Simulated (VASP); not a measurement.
# SnGeTe2 (R-3m) in VASP: notebook, part 2 of 2

VASP 6.6.1. Earlier steps stand in the parts before.

### Step 3. Single point, PBE

This run uses another cell than the first one, of 29.44 Å³/atom.

INCAR

```
SYSTEM = SnGeTe2
ALGO = Normal
EDIFF = 1E-6
ENCUT = 520
GGA = PE
ISIF = 2
ISMEAR = 0
LASPH = .TRUE.
LCHARG = .TRUE.
LELF = .TRUE.
LREAL = .FALSE.
LVHAR = .TRUE.
LWAVE = .FALSE.
NBANDS = 28
NELM = 60
PREC = Accurate
SIGMA = 0.01
```

KPOINTS

```
k-points
0
G
  8 8 8
  0 0 0
```

POSCAR

```
SnGeTe2
1.0
    2.1809661051      1.2591813679      7.1479258055
   -2.1809661051      1.2591813679      7.1479258055
    0.0000000000     -2.5183627358      7.1479258055
Ge Sn Te
1 1 2
Direct
    1.0000000000      0.0000000000      0.0000000000
    0.5000000000      0.5000000000      0.5000000000
    0.2557924949      0.2557924949      0.2557924949
    0.7442075051      0.7442075051      0.7442075051
```

Potentials or basis: VASP PAW PBE potentials, release 64 (Ge_d, Sn_d, Te).

The run is started by

```sh
$ cat potpaw_PBE.64/Ge_d/POTCAR potpaw_PBE.64/Sn_d/POTCAR potpaw_PBE.64/Te/POTCAR > POTCAR
$ mpirun -np 1 vasp_std > vasp.out
```

OUTCAR:

```text
SYSTEM = SnGeTe2
   EDIFF = 1E-6
   ENCUT = 520
   GGA = PE
   ISIF = 2
   ISMEAR = 0
   LASPH = .TRUE.
   LREAL = .FALSE.
   NELM = 60
   PREC = Accurate

 ion  position               nearest neighbor table
   1  0.000  0.000  0.000-   4 3.02   4 3.02   3 3.02   3 3.02   4 3.02   3 3.02
   2  0.500  0.500  0.500-   3 3.16   3 3.16   4 3.16   4 3.16   3 3.16   4 3.16
   3  0.256  0.256  0.256-   1 3.02   1 3.02   1 3.02   2 3.16   2 3.16   2 3.16
   4  0.744  0.744  0.744-   1 3.02   1 3.02   1 3.02   2 3.16   2 3.16   2 3.16

  LATTYP: Found a trigonal (rhomboedric) cell.
 ALAT       =     7.5785878757
 COS(alpha) =     0.8343653301

  Lattice vectors:

 A1 = (   2.1809661051,   1.2591813679,   7.1479258055)
 A2 = (  -2.1809661051,   1.2591813679,   7.1479258055)
 A3 = (   0.0000000000,  -2.5183627358,   7.1479258055)

Analysis of symmetry for initial positions (statically):
=====================================================================
 Subroutine PRICEL returns:
 Original cell was already a primitive cell.

 Routine SETGRP: Setting up the symmetry group for a
 trigonal (rhombohedral) supercell.

 Subroutine GETGRP returns: Found 12 space group operations
[... 171 lines left out ...]
 val. band max:        6.3935290758   @ k =   0.0000   0.0000   0.0000
 cond. band min:       6.6234005421   @ k =   0.5000   0.5000  -0.0000
 fundamental gap:      0.2298714663
 Fermi energy:         6.5072190856

 k-point     1 :       0.0000    0.0000    0.0000
  band No.  band energies     occupation
      1     -18.6723      2.00000
      2     -18.6723      2.00000
      3     -18.6669      2.00000
      4     -18.6669      2.00000
      5     -18.6668      2.00000
      6     -15.3899      2.00000
[... 733 lines left out ...]
     27      11.1107      0.00000
     28      12.9636      0.00000

 [... further k-points ...]

------------------------ aborting loop because EDIFF is reached ----------------------------------------

  FORCE on cell =-STRESS in cart. coord.  units (eV):
  Direction    XX          YY          ZZ          XY          YZ          ZX
  --------------------------------------------------------------------------------------
  -------------------------------------------------------------------------------------
  Total        0.5575874      0.5575874      0.5823140      0.0000000     -0.0000000      0.0000000
  in kB        7.5849911      7.5849911      7.9213523      0.0000000     -0.0000000      0.0000000
  external PRESSURE =       7.6971115 kB  Pullay stress =       0.0000000 kB

 VOLUME and BASIS-vectors are now :
 -----------------------------------------------------------------------------
  energy-cutoff  :      520.00
  volume of cell :      117.78
      direct lattice vectors                 reciprocal lattice vectors
     2.180966105  1.259181368  7.147925805     0.229256199  0.132361128  0.046633575
    -2.180966105  1.259181368  7.147925805    -0.229256199  0.132361128  0.046633575
     0.000000000 -2.518362736  7.147925805     0.000000000 -0.264722257  0.046633575

 POSITION                                       TOTAL-FORCE (eV/Angst)
 -----------------------------------------------------------------------------------
      0.00000      0.00000      0.00000         0.000000      0.000000     -0.000000
      0.00000      0.00000     10.72189        -0.000000      0.000000      0.000000
      0.00000      0.00000      5.48516         0.000000      0.000000      0.032739
      0.00000      0.00000     15.95862         0.000000     -0.000000     -0.032739
 -----------------------------------------------------------------------------------
    total drift:                               -0.000000     -0.000000      0.000000

  FREE ENERGIE OF THE ION-ELECTRON SYSTEM (eV)
  ---------------------------------------------------
  free  energy   TOTEN  =       -15.3409120445 eV

  energy  without entropy=      -15.3409120445  energy(sigma->0) =      -15.34091204
```

OSZICAR:

```text
N       E                     dE             d eps       ncg     rms          rms(c)
DAV:   1     0.328452782023E+03    0.32845E+03   -0.18875E+04  4260   0.224E+03
DAV:   2     0.370424337636E+02   -0.29141E+03   -0.28270E+03  3696   0.602E+02
DAV:   3    -0.128486739515E+02   -0.49891E+02   -0.49076E+02  4396   0.160E+02
DAV:   4    -0.153393824976E+02   -0.24907E+01   -0.24846E+01  4268   0.391E+01
DAV:   5    -0.154090051827E+02   -0.69623E-01   -0.69612E-01  4520   0.710E+00    0.627E+00
DAV:   6    -0.153350362577E+02    0.73969E-01   -0.19525E-01  4708   0.260E+00    0.406E+00
DAV:   7    -0.153433270710E+02   -0.82908E-02   -0.10976E-01  4536   0.148E+00    0.498E-01
DAV:   8    -0.153404984344E+02    0.28286E-02   -0.20321E-02  4284   0.949E-01    0.335E-01
DAV:   9    -0.153408479245E+02   -0.34949E-03   -0.12040E-03  4016   0.214E-01    0.689E-02
DAV:  10    -0.153408984424E+02   -0.50518E-04   -0.13028E-04  4400   0.774E-02    0.271E-02
DAV:  11    -0.153409130146E+02   -0.14572E-04   -0.26955E-05  3892   0.325E-02    0.121E-02
DAV:  12    -0.153409120445E+02    0.97007E-06   -0.15374E-06  3232   0.104E-02
   1 F= -.15340912E+02 E0= -.15340912E+02  d E =-.816580E-61
```

stdout:

```text
POSCAR found type information on POSCAR GeSnTe
 POSCAR found :  3 types and       4 ions
 scaLAPACK will be used
 LDA part: xc-table for (Slater+PW92), standard interpolation
 POSCAR, INCAR and KPOINTS ok, starting setup
 FFT: planning ... GRIDC
 FFT: planning ... GRID_SOFT
 FFT: planning ... GRID
 WAVECAR not read
 entering main loop
```

Wall time 3.6 min (1 thread of Intel Xeon 6975P-C (Granite Rapids), shared host); peak memory 0.55 GiB.

What came out:

```yaml
Free_energy: -15.3409 eV
Pressure: 0.8 GPa
Largest_force: 0.033 eV/Å
Band_gap_on_the_k_mesh: 0.23 eV (least direct gap 0.25 eV)
```

Forces on the atoms (eV/Å):
```
Ge   0.000  0.000  0.000
Sn   0.000  0.000  0.000
Te   0.000  0.000  0.033
Te   0.000  0.000 -0.033
```

Levels at points of the mesh, in eV from the valence-band top:
| k point | band 16 | band 17 | band 18 | band 19 | band 20 | band 21 | band 22 | band 23 | band 24 | band 25 |
| --- | --- | --- | --- | --- | --- | --- | --- | --- | --- | --- |
| (0.00, 0.00, 0.00) | -1.92 | -1.90 | -1.54 | -1.54 | 0.00 | 0.25 | 0.40 | 0.40 | 3.44 | 3.45 |
| (0.50, 0.00, 0.00) | -3.91 | -3.13 | -2.67 | -2.61 | -2.25 | 2.73 | 2.80 | 2.91 | 2.92 | 4.09 |
| (0.50, 0.50, 0.00) | -3.62 | -3.59 | -1.53 | -1.51 | -0.04 | 0.23 | 0.35 | 0.39 | 2.46 | 5.04 |
| (0.50, 0.50, 0.50) | -1.86 | -1.74 | -1.74 | -1.36 | -0.43 | 1.45 | 1.45 | 1.67 | 1.88 | 1.88 |

Caveat: spin-orbit coupling is left out, which moves the levels of the heavy elements.
